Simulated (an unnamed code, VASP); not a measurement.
**CdSiAg2Te4: VASP beside the unnamed code**

The input INCAR:

```
SYSTEM = CdSiAg2Te4
PREC = Accurate ; ENCUT = 520
EDIFF = 1E-7 ; ISMEAR = 0
SIGMA = 0.01 ; LREAL = .FALSE.
LASPH = .TRUE. ; NELM = 100
ALGO = Normal ; ISIF = 2
LWAVE = .FALSE. ; LCHARG = .FALSE.
GGA = PE ; NBANDS = 41
```

File KPOINTS:

```
regular mesh
0
G
  6 6 6
  0 0 0
```

POSCAR

```
CdSiAg2Te4
1.0
   -3.1865801777      3.1865801777      6.1915990651
    3.1865801777     -3.1865801777      6.1915990651
    3.1865801777      3.1865801777     -6.1915990651
Ag Cd Si Te
2 1 1 4
Direct
    0.0000000000      0.0000000000      0.0000000000
    0.7500000000      0.2500000000      0.5000000000
    0.2500000000      0.7500000000      0.5000000000
    0.5000000000      0.5000000000      0.0000000000
    0.1469586647      0.6102277191      0.9909242763
    0.3897722809      0.3806965572      0.5367309456
    0.6193034428      0.1560343884      0.0090757237
    0.8439656116      0.8530413353      0.4632690544
```

Input for the unnamed code:

```yaml
crystal:
  lattice:
    - [-3.1865801777, 3.1865801777, 6.1915990651]
    - [3.1865801777, -3.1865801777, 6.1915990651]
    - [3.1865801777, 3.1865801777, -6.1915990651]
  atoms:
    - { symbol: Ag, position: [0.0, 0.0, 0.0] }
    - { symbol: Ag, position: [0.75, 0.25, 0.5] }
    - { symbol: Cd, position: [0.25, 0.75, 0.5] }
    - { symbol: Si, position: [0.5, 0.5, 0.0] }
    - { symbol: Te, position: [0.1469586647, 0.6102277191, 0.9909242763] }
    - { symbol: Te, position: [0.3897722809, 0.3806965572, 0.5367309456] }
    - { symbol: Te, position: [0.6193034428, 0.1560343884, 0.0090757237] }
    - { symbol: Te, position: [0.8439656116, 0.8530413353, 0.4632690544] }
kpoints:
  mp_grid: { grid: [6, 6, 6] }
hamiltonian:
  xc: pbe
scf:
  occupations: { method: fixed }
  n_extra_bands: 6
output:
  forces: true
  stress: true
  eigenvalues: true
```

Alike in both runs: task single point; functional PBE; k mesh 6 × 6 × 6; no spin polarisation.

|  | VASP | unnamed code |
| --- | --- | --- |
| version | VASP 6.6.1 | unnamed code |
| potentials or method | VASP PAW PBE potentials, release 64 (Ag, Cd, Si, Te) | plane waves, PAW |
| plane-wave cutoff (eV) | 520 | 420 |
| occupations | gaussian, width 0.01 eV | fixed |
| valence electrons in the cell | 62 | 126 |

The unnamed code gave:

```
gap on the k mesh at the Fermi level (eV) : 0.60
pressure (GPa)                            : 1.3
rms of the force components (eV/Å)        : 0.032
```

Q: What did VASP give for the same quantities?

A: gap on the k mesh at the Fermi level (eV): 0.60; pressure (GPa): 1.4; rms of the force components (eV/Å): 0.039.

Atom by atom the forces differ by 0.009 eV/Å (rms over components). VASP's potentials hold 62 valence electrons a cell and the unnamed code's 126, so a difference there can come from the potentials and not from the codes.

Neither program's run includes spin-orbit coupling.

Cost of the runs:

- unnamed code: 38 s of wall time on 2 threads of an Arm Neoverse V1, started by `dft run input.yaml --threads 2 --pin off --max-ram 3686MiB --backend cpu --events-out ev --progress --plain --runs-dir out`.

Each run was timed once on a shared host, so it is rough. A time includes anything else that the run computed. The unnamed code was a development build.
